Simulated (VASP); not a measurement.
# Zn2S (C2/m) in VASP: further runs

Zn2S is run at these levels: PBE; tasks: single point.

Program: VASP 6.6.1. These are calculated values, not measurements. Logs are shortened: lines on timing, memory, paths and dates and some standing lists are left out, and cuts for length are marked.

**1. The cell of the first run**

The structure is monoclinic, space group C2/m (No. 12). The conventional cell has a = 6.047 Å, b = 3.556 Å, c = 4.851 Å, α = 90.00°, β = 90.73°, γ = 90.00°. Zn (site symmetry m) has 3 S at 2.51 to 2.52 Å and 3 Zn at 2.70 to 2.82 Å within 3.3 Å. S (site symmetry 2/m) has 6 Zn at 2.51 to 2.52 Å within 3.3 Å.

The cell was generated, and may not be a known phase.

**2. Single point, PBE**

Input file INCAR:

```
ALGO     = Normal         # electronic algorithm
EDIFF    = 1E-6           # SCF threshold, eV
ENCUT    = 500            # plane-wave cutoff, eV
GGA      = PE             # functional
GGA_COMPAT= False        
ISIF     = 2              # what is computed and relaxed
ISMEAR   = 0              # smearing method
LASPH    = True           # aspherical terms in the spheres
LCHARG   = False          # write CHGCAR
LREAL    = False          # projectors in reciprocal space
LWAVE    = False          # write WAVECAR
NBANDS   = 22             # bands
NELM     = 120            # most SCF steps
PREC     = Accurate       # precision mode
SIGMA    = 0.1            # smearing width, eV
```

Input file KPOINTS:

```
k-points
0
Gamma
  6 6 4
```

Input file POSCAR:

```
Zn2S
1.0
    3.0234609838     -1.7781063030      0.0000000000
    3.0234609838      1.7781063030      0.0000000000
   -0.0615408975      0.0000000000      4.8501820053
Zn S
2 1
Direct
    0.3387080236      0.3387080236      0.3053212929
    0.6612919764      0.6612919764      0.6946787071
    0.0000000000      0.0000000000      0.0000000000
```

Potentials or basis: VASP PAW PBE potentials, release 64 (Zn, S).

On the command line:

```bash
cat potpaw_PBE.64/Zn/POTCAR potpaw_PBE.64/S/POTCAR > POTCAR
mpirun -np 1 vasp_std > vasp.out
```

OUTCAR:

```text
EDIFF = 1E-6
   ENCUT = 500
   GGA = PE
   ISIF = 2
   ISMEAR = 0
   LASPH = True
   LREAL = False
   NELM = 120
   PREC = Accurate

 ion  position               nearest neighbor table
   1  0.339  0.339  0.305-   3 2.51   3 2.52   3 2.52   2 2.70   2 2.82   2 2.82
   2  0.661  0.661  0.695-   3 2.51   3 2.52   3 2.52   1 2.70   1 2.82   1 2.82
   3  0.000  0.000  0.000-   1 2.51   2 2.51   2 2.52   2 2.52   1 2.52   1 2.52

  LATTYP: Found a base centered monoclinic cell.
 ALAT       =     6.0469219676
 B/A-ratio  =     0.5881029431
 C/A-ratio  =     0.8021556161
 COS(beta)  =    -0.0126873474

  Lattice vectors:

 A1 = (   3.0234609838,  -1.7781063030,   0.0000000000)
 A2 = (   3.0234609838,   1.7781063030,   0.0000000000)
 A3 = (  -0.0615408975,   0.0000000000,   4.8501820053)

Analysis of symmetry for initial positions (statically):
=====================================================================
 Subroutine PRICEL returns:
 Original cell was already a primitive cell.

 Routine SETGRP: Setting up the symmetry group for a
 base centered monoclinic supercell.

 Subroutine GETGRP returns: Found  4 space group operations
 (whereof  4 operations were pure point group operations)
 out of a pool of  4 trial point group operations.

The static configuration has the point symmetry C_2h.

Analysis of symmetry for dynamics (positions and initial velocities):
=====================================================================
 Subroutine PRICEL returns:
 Original cell was already a primitive cell.

 Routine SETGRP: Setting up the symmetry group for a
 base centered monoclinic supercell.

 Subroutine GETGRP returns: Found  4 space group operations
 (whereof  4 operations were pure point group operations)
 out of a pool of  4 trial point group operations.

The dynamic configuration has the point symmetry C_2h.

 Subroutine INISYM returns: Found  4 space group operations
 (whereof  4 operations are pure point group operations),
 and found     1 'primitive' translations

----------------------------------------------------------------------------------------

                                     Primitive cell

[... 79 lines left out ...]
   ions per type =               2   1
   NGX,Y,Z   is equivalent  to a cutoff of  13.27, 13.27, 12.34 a.u.
   NGXF,Y,Z  is equivalent  to a cutoff of  26.54, 26.54, 24.68 a.u.
 SYSTEM =  unknown system
   PREC   = accura    normal or accurate (medium, high low for compatibility)
   ISTART =      0    job   : 0-new  1-cont  2-samecut
   ICHARG =      2    charge: 1-file 2-atom 10-const
   ISPIN  =      1    spin polarized calculation?
   LNONCOLLINEAR =      F non collinear calculations
   LSORBIT =      F    spin-orbit coupling
   LASPH  =      T    aspherical Exc in radial PAW
   ENCUT  =  500.0 eV  36.75 Ry    6.06 a.u.   6.40  6.40  8.84*2*pi/ulx,y,z
   NELM   =    120;   NELMIN=  2; NELMDL= -5     # of ELM steps
   EDIFF  = 0.1E-05   stopping-criterion for ELM
   LREAL  =      F    real-space projection
   EDIFFG = 0.1E-04   stopping-criterion for IOM
   NSW    =      0    number of steps for IOM
   IBRION =     -1    ionic relax: 0-MD 1-quasi-New 2-CG
   NFREE  =      0    steps in history (QN), initial steepest desc. (CG)
   ISIF   =      2    stress and relaxation
   ISYM   =      2    0-nonsym 1-usesym 2-fastsym
   POTIM  = 0.5000    time-step for ionic-motion
   TEBEG  =    0.0;   TEEND  =   0.0 temperature during run
   PSTRESS=    0.0 pullay stress
   NELECT =      30.0000    total number of electrons
   NUPDOWN=      -1.0000    fix difference up-down
   EMIN   =  10.00;   EMAX   =-10.00  energy-range for DOS
   EFERMI =   0.00;   METHOD = LEGACY
   ISMEAR =     0;   SIGMA  =   0.10  broadening in eV -4-tet -1-fermi 0-gaus
   EFERMI_NEDOS =   21; number of points for ismear=-14 and -15
   IALGO  =     38    algorithm
   IMIX   =      4    mixing-type and parameters
     AMIX     =   0.40;   BMIX     =  1.00
     AMIX_MAG =   1.60;   BMIX_MAG =  1.00
  volume/ion in A,a.u.               =      17.38       117.31
  Fermi-wavevector in a.u.,A,eV,Ry     =   1.361545  2.572946 25.222531  1.853804
  Thomas-Fermi vector in A             =   2.488111
   LORBIT       =      0    0 simple, 1 ext, 2 COOP (PROOUT), +10 PAW based schemes
   GGA     = PE    functional components
   LHFCALC =     F    Hartree Fock is set to
   AEXX    =    0.0000 exact exchange contribution
   IVDW    =     0    specifies the selected vdW correction
   LEPSILON=     F    determine dielectric tensor
   LRPA    =     F    only Hartree local field effects (RPA)
 non-spin polarized calculation
 Gauss-broadening in eV      SIGMA  =   0.10
  energy-cutoff  :      500.00
  volume of cell :       52.15
 maximum number of plane-waves:      1344
 NGX is ok and might be reduce to    28

 number of electron      30.0000028 magnetization

 Free energy of the ion-electron system (eV)
  ---------------------------------------------------
  ext. energy  EPLUGINS =         0.00000000
  ---------------------------------------------------
  free energy    TOTEN  =        -7.04072951 eV

  energy without entropy =       -7.03737566  energy(sigma->0) =       -7.03905258

 E-fermi :   3.2082     XC(G=0): -10.6344

 val. band max:        3.1608362059   @ k =   0.5000   0.0000  -0.0000
 cond. band min:       3.2542257921   @ k =   0.1667  -0.0000   0.5000
 fundamental gap:      0.0933895862
 Fermi energy:         3.2081866130

 k-point     1 :       0.0000    0.0000    0.0000
  band No.  band energies     occupation
      1     -10.7702      2.00000
      2      -4.0104      2.00000
      3      -3.7430      2.00000
      4      -3.7079      2.00000
      5      -3.6387      2.00000
      6      -3.6211      2.00000
[... 589 lines left out ...]
     21      12.4024      0.00000
     22      13.5160      0.00000

 [... further k-points ...]
[... 5 lines left out ...]
  --------------------------------------------------------------------------------------
  -------------------------------------------------------------------------------------
  Total        0.2246344      0.0103188     -0.1842948      0.0000000      0.0000000      0.0670328
  in kB        6.9013919      0.3170234     -5.6620469      0.0000000      0.0000000      2.0594348
  external PRESSURE =       0.5187895 kB  Pullay stress =       0.0000000 kB

 VOLUME and BASIS-vectors are now :
 -----------------------------------------------------------------------------
  energy-cutoff  :      500.00
  volume of cell :       52.15
      direct lattice vectors                 reciprocal lattice vectors
     3.023460984 -1.778106303  0.000000000     0.165373393 -0.281198036  0.002098319
     3.023460984  1.778106303  0.000000000     0.165373393  0.281198036  0.002098319
    -0.061540897  0.000000000  4.850182005     0.000000000  0.000000000  0.206177830

 POSITION                                       TOTAL-FORCE (eV/Angst)
 -----------------------------------------------------------------------------------
      2.02935      0.00000      1.48086        -0.026062      0.000000      0.037167
      3.95603      0.00000      3.36932         0.026062      0.000000     -0.037167
      0.00000      0.00000      0.00000        -0.000000      0.000000      0.000000
 -----------------------------------------------------------------------------------
    total drift:                                0.000000     -0.000000      0.000000

  FREE ENERGIE OF THE ION-ELECTRON SYSTEM (eV)
  ---------------------------------------------------
  free  energy   TOTEN  =        -7.0407295091 eV

  energy  without entropy=       -7.0373756579  energy(sigma->0) =       -7.03905258
```

stdout:

```text
POSCAR found type information on POSCAR ZnS
 POSCAR found :  2 types and       3 ions
 scaLAPACK will be used
 LDA part: xc-table for (Slater+PW92), standard interpolation
 POSCAR, INCAR and KPOINTS ok, starting setup
 FFT: planning ... GRIDC
 FFT: planning ... GRID_SOFT
 FFT: planning ... GRID
 WAVECAR not read
 entering main loop
```

Wall time 29 s (1 thread of Intel Xeon 8259CL, shared host); peak memory 0.2 GiB.

Results:

```yaml
Free_energy: -7.0407 eV
Pressure: 0.1 GPa
Largest_force: 0.045 eV/Å
Band_gap_on_the_k_mesh: zero (bands 15 and 16 overlap by 2.41 eV)
```

Forces in eV/Å, atoms in the order of the input:
```
Zn  -0.026  0.000  0.037
Zn   0.026  0.000 -0.037
S    0.000  0.000  0.000
```

Levels at points of the mesh, in eV from the Fermi level:
```tsv
k point	band 11	band 12	band 13	band 14	band 15	band 16	band 17	band 18	band 19	band 20
(0.00, 0.00, 0.00)	-6.50	-4.71	-4.62	-0.81	-0.69	4.08	5.94	6.02	6.77	10.57
(0.50, 0.00, 0.00)	-6.39	-5.77	-2.86	-2.08	-0.37	-0.05	1.41	5.15	7.28	7.76
(0.50, 0.50, 0.00)	-6.38	-5.74	-2.84	-2.24	-0.61	0.28	1.58	4.97	7.05	7.53
(0.00, 0.00, 0.50)	-6.43	-6.36	-0.84	-0.74	-0.08	2.04	6.84	6.85	7.23	8.69
(0.50, 0.00, 0.50)	-6.32	-5.55	-4.28	-2.82	-1.67	2.83	3.02	4.51	7.73	7.84
(0.50, 0.50, 0.50)	-6.31	-5.47	-4.24	-2.57	-1.81	2.53	2.71	4.22	8.01	8.14
```

**3. Single point, PBE**

Input file INCAR:

```
SYSTEM = Zn2S
  PREC = Accurate
  ENCUT = 500
  EDIFF = 1E-6
  ISMEAR = 0
  SIGMA = 0.2
  LREAL = .False.
  LASPH = .True.
  NELM = 120
  ALGO = Normal
  ISIF = 2
  LWAVE = .False.
  LCHARG = .False.
  GGA = PE
  NBANDS = 22
  GGA_COMPAT = .False.
```

Input file KPOINTS:

```
Automatic mesh
0
Gamma
  7 7 4
  0 0 0
```

Input file POSCAR:

```
Zn2S
1.0
    3.0145983148     -1.7781063030      0.2313294651
    3.0145983148      1.7781063030      0.2313294651
   -0.3097340855      0.0000000000      4.8406732551
Zn S
2 1
Direct
    0.3387080236      0.3387080236      0.6946787071
    0.6612919764      0.6612919764      0.3053212929
    0.0000000000      0.0000000000      0.0000000000
```

Potentials or basis: VASP PAW PBE potentials, release 64 (Zn, S).

On the command line:

```bash
cat potpaw_PBE.64/Zn/POTCAR potpaw_PBE.64/S/POTCAR > POTCAR
mpirun -np 1 vasp_std > vasp.out
```

It took 38 s on 1 thread of Intel Xeon 8259CL, shared host; peak memory 0.21 GiB.

The run converged. Its results:

- Free energy: -7.0188 eV
- Pressure: 0.1 GPa
- Largest force: 0.011 eV/Å
- Band gap on the k mesh: zero (bands 15 and 16 overlap by 0.81 eV)

Forces in eV/Å, atoms in the order of the input:
```
Zn  -0.002  0.000 -0.011
Zn   0.002  0.000  0.011
S    0.000  0.000  0.000
```

Stress tensor (GPa, compression positive):
```
0.20 0.00 0.07
0.00 0.05 0.00
0.07 0.00 0.05
```

Levels at points of the mesh, in eV from the Fermi level:
```
           k point  band 13  band 14  band 15  band 16  band 17  band 18
(0.00, 0.00, 0.00)    -4.82    -1.00    -0.88     3.89     5.73     5.81
(0.00, 0.00, 0.50)    -1.02    -0.93    -0.26     1.84     6.64     6.65
```

The gap in the log of VASP goes by the Fermi energy; the results here count the filled bands.